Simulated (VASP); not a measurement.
# Zn (I4_1/amd) in VASP: single point with PBEsol

Aim: the single point of Zn with PBEsol.

Program: VASP 6.6.1. These are calculated values, not measurements. Logs are shortened: lines on timing, memory, paths and dates and some standing lists are left out, and cuts for length are marked.

## 1. The cell of the first run

Symmetry: I4_1/amd, No. 141, tetragonal system. The conventional cell has a = 4.851 Å, b = 4.851 Å, c = 2.647 Å, α = 90.00°, β = 90.00°, γ = 90.00°. Zn (site symmetry -4m2) has 10 Zn at 2.51 to 3.13 Å within 3.3 Å.

## 2. Single point, PBEsol

Contents of INCAR:

```
SYSTEM = Zn
PREC     = Accurate       ! precision mode
ENCUT    = 500            ! plane-wave cutoff, eV
EDIFF    = 1E-6           ! SCF threshold, eV
ISMEAR   = 0              ! smearing method
SIGMA    = 0.1            ! smearing width, eV
LREAL    = .False.        ! projectors in reciprocal space
LASPH    = .True.         ! aspherical terms in the spheres
NELM     = 120            ! most SCF steps
ALGO     = Normal         ! electronic algorithm
ISIF     = 2              ! what is computed and relaxed
LWAVE    = .False.        ! write WAVECAR
LCHARG   = .False.        ! write CHGCAR
GGA      = PS             ! functional
NBANDS   = 19             ! bands
GGA_COMPAT= .False.
```

Contents of KPOINTS:

```
Automatic mesh
0
Gamma
  8 8 8
  0 0 0
```

Contents of POSCAR:

```
Zn
1.0
   -2.4256828237      2.4256828237      1.3232547571
    2.4256828237     -2.4256828237      1.3232547571
    2.4256828237      2.4256828237     -1.3232547571
Zn
2
Direct
    0.0000000000      0.0000000000      0.0000000000
    0.7500000000      0.2500000000      0.5000000000
```

Potentials or basis: VASP PAW PBE potentials, release 64 (Zn).

Run with:

```
$ cat potpaw_PBE.64/Zn/POTCAR > POTCAR
$ mpirun -np 1 vasp_std > vasp.out
```

OUTCAR:

```text
SYSTEM = Zn
   PREC = Accurate
   ENCUT = 500
   EDIFF = 1E-6
   ISMEAR = 0
   LREAL = .False.
   LASPH = .True.
   NELM = 120
   ISIF = 2
   GGA = PS

 ion  position               nearest neighbor table
   1  0.000  0.000  0.000-   2 2.51   2 2.51   2 2.51   2 2.51
   2  0.750  0.250  0.500-   1 2.51   1 2.51   1 2.51   1 2.51

  LATTYP: Found a body centered tetragonal cell.
 ALAT       =     4.8513656474
 C/A-ratio  =     0.5455184595

  Lattice vectors:

 A1 = (  -2.4256828237,   2.4256828237,   1.3232547571)
 A2 = (   2.4256828237,  -2.4256828237,   1.3232547571)
 A3 = (   2.4256828237,   2.4256828237,  -1.3232547571)

Analysis of symmetry for initial positions (statically):
=====================================================================
 Subroutine PRICEL returns:
 Original cell was already a primitive cell.

 Routine SETGRP: Setting up the symmetry group for a
 body centered tetragonal supercell.

 Subroutine GETGRP returns: Found 16 space group operations
 (whereof  8 operations were pure point group operations)
 out of a pool of 16 trial point group operations.

The static configuration has the point symmetry D_2d.
 The point group associated with its full space group is D_4h.

Analysis of symmetry for dynamics (positions and initial velocities):
=====================================================================
 Subroutine PRICEL returns:
 Original cell was already a primitive cell.

 Routine SETGRP: Setting up the symmetry group for a
 body centered tetragonal supercell.

 Subroutine GETGRP returns: Found 16 space group operations
 (whereof  8 operations were pure point group operations)
 out of a pool of 16 trial point group operations.

The dynamic configuration has the point symmetry D_2d.
 The point group associated with its full space group is D_4h.

 Subroutine INISYM returns: Found 16 space group operations
 (whereof  8 operations are pure point group operations),
 and found     1 'primitive' translations

----------------------------------------------------------------------------------------

                                     Primitive cell

  volume of cell :      31.1438

  direct lattice vectors                    reciprocal lattice vectors
    -2.425682824  2.425682824  1.323254757     0.000000000  0.206127526  0.377856189
     2.425682824 -2.425682824  1.323254757     0.206127526  0.000000000  0.377856189
     2.425682824  2.425682824 -1.323254757     0.206127526  0.206127526  0.000000000

  length of vectors
     3.676802616  3.676802616  3.676802616     0.430422881  0.430422881  0.291508343

  position of ions in fractional coordinates (direct lattice)
     0.000000000  0.000000000  0.000000000
     0.750000000  0.250000000  0.500000000

  ion indices of the primitive-cell ions
   primitive index   ion index
                 1           1
                 2           2

----------------------------------------------------------------------------------------

 KPOINTS: Automatic mesh

Automatic generation of k-mesh.
 Grid dimensions read from file:
 generate k-points for:    8    8    8

 Generating k-lattice:

  Cartesian coordinates                     Fractional coordinates (reciprocal lattice)
     0.000000000  0.025765941  0.047232024     0.125000000  0.000000000  0.000000000
     0.025765941  0.000000000  0.047232024     0.000000000  0.125000000  0.000000000
     0.025765941  0.025765941  0.000000000     0.000000000  0.000000000  0.125000000

  Length of vectors
     0.053802860  0.053802860  0.036438543

  Shift w.r.t. Gamma in fractional coordinates (k-lattice)
     0.000000000  0.000000000  0.000000000

 Subroutine IBZKPT returns following result:
 ===========================================

 Found     59 irreducible k-points:

 Following reciprocal coordinates:
            Coordinates               Weight
  0.000000  0.000000  0.000000      1.000000
  0.125000 -0.000000  0.000000      8.000000
  0.250000 -0.000000  0.000000      8.000000
  0.375000  0.000000 -0.000000      8.000000
  0.500000 -0.000000  0.000000      4.000000
  0.125000  0.125000  0.000000      8.000000
[... 16 lines left out ...]
  0.250000  0.125000  0.125000     16.000000
  0.375000  0.125000  0.125000      8.000000
 [... further k-points ...]
   k-points           NKPTS =     59   k-points in BZ     NKDIM =     59   number of bands    NBANDS=     19
   number of dos      NEDOS =    301   number of ions     NIONS =      2
   total plane-waves  NPLWV =  21952
   dimension x,y,z NGX =    28 NGY =   28 NGZ =   28
   dimension x,y,z NGXF=    56 NGYF=   56 NGZF=   56
   ions per type =               2
   NGX,Y,Z   is equivalent  to a cutoff of  12.66, 12.66, 12.66 a.u.
   NGXF,Y,Z  is equivalent  to a cutoff of  25.32, 25.32, 25.32 a.u.
 SYSTEM =  Zn
   PREC   = accura    normal or accurate (medium, high low for compatibility)
   ISTART =      0    job   : 0-new  1-cont  2-samecut
   ICHARG =      2    charge: 1-file 2-atom 10-const
   ISPIN  =      1    spin polarized calculation?
   LNONCOLLINEAR =      F non collinear calculations
   LSORBIT =      F    spin-orbit coupling
   LASPH  =      T    aspherical Exc in radial PAW
   ENCUT  =  500.0 eV  36.75 Ry    6.06 a.u.   6.70  6.70  6.70*2*pi/ulx,y,z
   NELM   =    120;   NELMIN=  2; NELMDL= -5     # of ELM steps
   EDIFF  = 0.1E-05   stopping-criterion for ELM
   LREAL  =      F    real-space projection
   EDIFFG = 0.1E-04   stopping-criterion for IOM
   NSW    =      0    number of steps for IOM
   IBRION =     -1    ionic relax: 0-MD 1-quasi-New 2-CG
   NFREE  =      0    steps in history (QN), initial steepest desc. (CG)
   ISIF   =      2    stress and relaxation
   ISYM   =      2    0-nonsym 1-usesym 2-fastsym
   POTIM  = 0.5000    time-step for ionic-motion
   TEBEG  =    0.0;   TEEND  =   0.0 temperature during run
   PSTRESS=    0.0 pullay stress
   NELECT =      24.0000    total number of electrons
   NUPDOWN=      -1.0000    fix difference up-down
   EMIN   =  10.00;   EMAX   =-10.00  energy-range for DOS
   EFERMI =   0.00;   METHOD = LEGACY
   ISMEAR =     0;   SIGMA  =   0.10  broadening in eV -4-tet -1-fermi 0-gaus
   EFERMI_NEDOS =   21; number of points for ismear=-14 and -15
   IALGO  =     38    algorithm
   IMIX   =      4    mixing-type and parameters
     AMIX     =   0.40;   BMIX     =  1.00
     AMIX_MAG =   1.60;   BMIX_MAG =  1.00
  volume/ion in A,a.u.               =      15.57       105.08
  Fermi-wavevector in a.u.,A,eV,Ry     =   1.500910  2.836309 30.650278  2.252732
  Thomas-Fermi vector in A             =   2.612349
   LORBIT       =      0    0 simple, 1 ext, 2 COOP (PROOUT), +10 PAW based schemes
   GGA     = PS    functional components
   LHFCALC =     F    Hartree Fock is set to
   AEXX    =    0.0000 exact exchange contribution
   IVDW    =     0    specifies the selected vdW correction
   LEPSILON=     F    determine dielectric tensor
   LRPA    =     F    only Hartree local field effects (RPA)
 non-spin polarized calculation
 Gauss-broadening in eV      SIGMA  =   0.10
  energy-cutoff  :      500.00
  volume of cell :       31.14
 maximum number of plane-waves:       809
   NGX = 13   NGY = 13   NGZ = 13

 number of electron      23.9999987 magnetization

 Free energy of the ion-electron system (eV)
  ---------------------------------------------------
  ext. energy  EPLUGINS =         0.00000000
  ---------------------------------------------------
  free energy    TOTEN  =        -2.64261290 eV

  energy without entropy =       -2.64022714  energy(sigma->0) =       -2.64142002

 E-fermi :   2.5725     XC(G=0): -11.5419

 val. band max:        2.4821258418   @ k =  -0.3750   0.3750   0.2500
 cond. band min:       2.5925318367   @ k =  -0.2500  -0.3750   0.2500
 fundamental gap:      0.1104059949
 Fermi energy:         2.5725428849

 k-point     1 :       0.0000    0.0000    0.0000
  band No.  band energies     occupation
      1      -7.4610      2.00000
      2      -5.6156      2.00000
      3      -5.5375      2.00000
      4      -5.2774      2.00000
      5      -5.1858      2.00000
      6      -4.4986      2.00000
[... 11 lines left out ...]
     18      19.2210      0.00000
     19      19.2650      0.00000

 k-point     2 :       0.1250   -0.0000    0.0000
  band No.  band energies     occupation
      1      -7.0197      2.00000
      2      -5.5378      2.00000
      3      -5.5136      2.00000
      4      -5.1307      2.00000
      5      -5.0982      2.00000
      6      -4.6549      2.00000
[... 11 lines left out ...]
     18      16.4801      0.00000
     19      16.8427      0.00000

 k-point     3 :       0.2500   -0.0000    0.0000
  band No.  band energies     occupation
      1      -5.9160      2.00000
      2      -5.4385      2.00000
      3      -5.3685      2.00000
      4      -4.9195      2.00000
      5      -4.8894      2.00000
      6      -4.8729      2.00000
[... 11 lines left out ...]
     18      13.6043      0.00000
     19      14.2900      0.00000

 k-point     4 :       0.3750    0.0000   -0.0000
  band No.  band energies     occupation
      1      -5.4916      2.00000
      2      -5.3546      2.00000
      3      -5.3499      2.00000
      4      -5.0834      2.00000
      5      -4.8999      2.00000
      6      -4.6852      2.00000
[... 11 lines left out ...]
     18      14.8250      0.00000
     19      15.7130      0.00000

 k-point     5 :       0.5000   -0.0000    0.0000
  band No.  band energies     occupation
      1      -5.4991      2.00000
      2      -5.4161      2.00000
      3      -5.2631      2.00000
      4      -5.2271      2.00000
      5      -4.7996      2.00000
      6      -4.7348      2.00000
[... 11 lines left out ...]
     18      15.2130      0.00000
     19      17.9583      0.00000

 k-point     6 :       0.1250    0.1250    0.0000
  band No.  band energies     occupation
      1      -6.0502      2.00000
      2      -5.4653      2.00000
      3      -5.3864      2.00000
      4      -4.9371      2.00000
      5      -4.9324      2.00000
      6      -4.7428      2.00000
[... 11 lines left out ...]
     18      13.9955      0.00000
     19      14.3010      0.00000

 k-point     7 :       0.2500    0.1250    0.0000
  band No.  band energies     occupation
      1      -5.4945      2.00000
      2      -5.4477      2.00000
      3      -5.2423      2.00000
      4      -4.9932      2.00000
      5      -4.9214      2.00000
      6      -4.7867      2.00000
[... 11 lines left out ...]
     18      12.4623      0.00000
     19      15.2940      0.00000

 k-point     8 :       0.3750    0.1250    0.0000
  band No.  band energies     occupation
      1      -5.5027      2.00000
      2      -5.4639      2.00000
      3      -5.1949      2.00000
      4      -5.1397      2.00000
      5      -4.8180      2.00000
      6      -4.7943      2.00000
[... 256 lines left out ...]
 k-point    20 :      -0.3750    0.3750    0.0000
  band No.  band energies     occupation
      1      -5.8166      2.00000
      2      -5.4007      2.00000
      3      -5.2506      2.00000
      4      -5.2122      2.00000
      5      -5.1965      2.00000
      6      -4.7973      2.00000
[... 11 lines left out ...]
     18      16.9565      0.00000
     19      18.0814      0.00000

 k-point    21 :       0.5000    0.5000    0.0000
  band No.  band energies     occupation
      1      -5.4494      2.00000
      2      -5.4494      2.00000
      3      -5.0568      2.00000
      4      -5.0568      2.00000
      5      -5.0358      2.00000
      6      -5.0358      2.00000
[... 11 lines left out ...]
     18      16.7196      0.00000
     19      20.4472      0.00000

 k-point    22 :       0.1250    0.1250    0.1250
  band No.  band energies     occupation
      1      -5.6736      2.00000
      2      -5.4371      2.00000
      3      -5.2732      2.00000
      4      -5.0190      2.00000
      5      -4.9714      2.00000
      6      -4.6907      2.00000
[... 11 lines left out ...]
     18      14.6246      0.00000
     19      15.4741      0.00000

 k-point    23 :       0.2500    0.1250    0.1250
  band No.  band energies     occupation
      1      -5.4797      2.00000
      2      -5.4545      2.00000
      3      -5.1609      2.00000
      4      -5.0942      2.00000
      5      -4.9466      2.00000
      6      -4.7210      2.00000
[... 11 lines left out ...]
     18      13.6122      0.00000
     19      15.7468      0.00000

 k-point    24 :       0.3750    0.1250    0.1250
  band No.  band energies     occupation
      1      -5.5067      2.00000
      2      -5.4570      2.00000
      3      -5.2816      2.00000
      4      -5.0114      2.00000
      5      -4.9929      2.00000
      6      -4.6561      2.00000
[... 11 lines left out ...]
     18      15.3407      0.00000
     19      16.2942      0.00000

 [... further k-points ...]

------------------------ aborting loop because EDIFF is reached ----------------------------------------

  FORCE on cell =-STRESS in cart. coord.  units (eV):
  Direction    XX          YY          ZZ          XY          YZ          ZX
  --------------------------------------------------------------------------------------
  -------------------------------------------------------------------------------------
  Total        1.1232577      1.1232577     -0.3066164      0.0000000      0.0000000      0.0000000
  in kB       57.7854498     57.7854498    -15.7737311      0.0000000      0.0000000      0.0000000
  external PRESSURE =      33.2657229 kB  Pullay stress =       0.0000000 kB

 VOLUME and BASIS-vectors are now :
 -----------------------------------------------------------------------------
  energy-cutoff  :      500.00
  volume of cell :       31.14
      direct lattice vectors                 reciprocal lattice vectors
    -2.425682824  2.425682824  1.323254757     0.000000000  0.206127526  0.377856189
     2.425682824 -2.425682824  1.323254757     0.206127526  0.000000000  0.377856189
     2.425682824  2.425682824 -1.323254757     0.206127526  0.206127526  0.000000000

 POSITION                                       TOTAL-FORCE (eV/Angst)
 -----------------------------------------------------------------------------------
      0.00000      0.00000      0.00000        -0.000000      0.000000     -0.000000
      0.00000      2.42568      0.66163         0.000000     -0.000000      0.000000
 -----------------------------------------------------------------------------------
    total drift:                               -0.000000      0.000000      0.000000

  FREE ENERGIE OF THE ION-ELECTRON SYSTEM (eV)
  ---------------------------------------------------
  free  energy   TOTEN  =        -2.6426128979 eV

  energy  without entropy=       -2.6402271372  energy(sigma->0) =       -2.64142002
```

It used 35 s of CPU time on 1 thread of Intel Xeon 8481C, on a shared host.

What came out:

```
Free energy            : -2.6426 eV
Pressure               : 3.3 GPa
Band gap on the k mesh : zero (bands 12 and 13 overlap by 6.01 eV)
```

Caveat: the stress differs along the axes, from -2 to 6 GPa; the PAW data sets were made with another functional, which shifts forces and pressure a little.

The gap in the log of VASP goes by the Fermi energy; the results here count the filled bands.